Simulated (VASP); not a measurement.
CmAs, 4 atoms in the cell. Symmetry: Fm-3m, No. 225, cubic system. The conventional cell has a = 5.941 Å, b = 5.941 Å, c = 5.941 Å, α = 90.00°, β = 90.00°, γ = 90.00°. Cm (site symmetry m-3m) has 6 As at 2.97 Å within 3.9 Å. As (site symmetry m-3m) has 6 Cm at 2.97 Å within 3.9 Å. 

- Program: VASP 6.6.1
- Task: single point
- Functional: r2SCAN
- Potentials or basis: VASP PAW PBE potentials, release 64 (Cm, As)
- Cutoff: 520 eV
- k mesh: 6 × 6 × 6
- Occupations: fermi-dirac, width 0.0398 eV
- Spin: collinear spin
- Starting moments: [7.0, 7.0, 0.0, 0.0] μB
- Hubbard terms: Cm f U = 5.6 eV
- Dipole correction: no
- Further INCAR settings: ALGO = Normal; EDIFF = 1e-07; NBANDS = 35

Potentials or basis: VASP PAW PBE potentials, release 64 (Cm, As).

Run with:

```bash
$ cat potpaw_PBE.64/Cm/POTCAR potpaw_PBE.64/As/POTCAR > POTCAR
$ cp INCAR.step1 INCAR
$ mpirun -np 1 vasp_std > vasp.out
$ cp INCAR.step2 INCAR
$ mpirun -np 1 vasp_std > vasp.out
```

Hardware: 1 thread of Intel(R) Xeon(R) Platinum 8488C (Sapphire Rapids), on a shared host.

Task: How long does it take, and how much memory?

Result: Wall time 49 min on 1 thread of Intel(R) Xeon(R) Platinum 8488C (Sapphire Rapids), on a shared host, peak memory 0.67 GiB. Counts: k points 32.
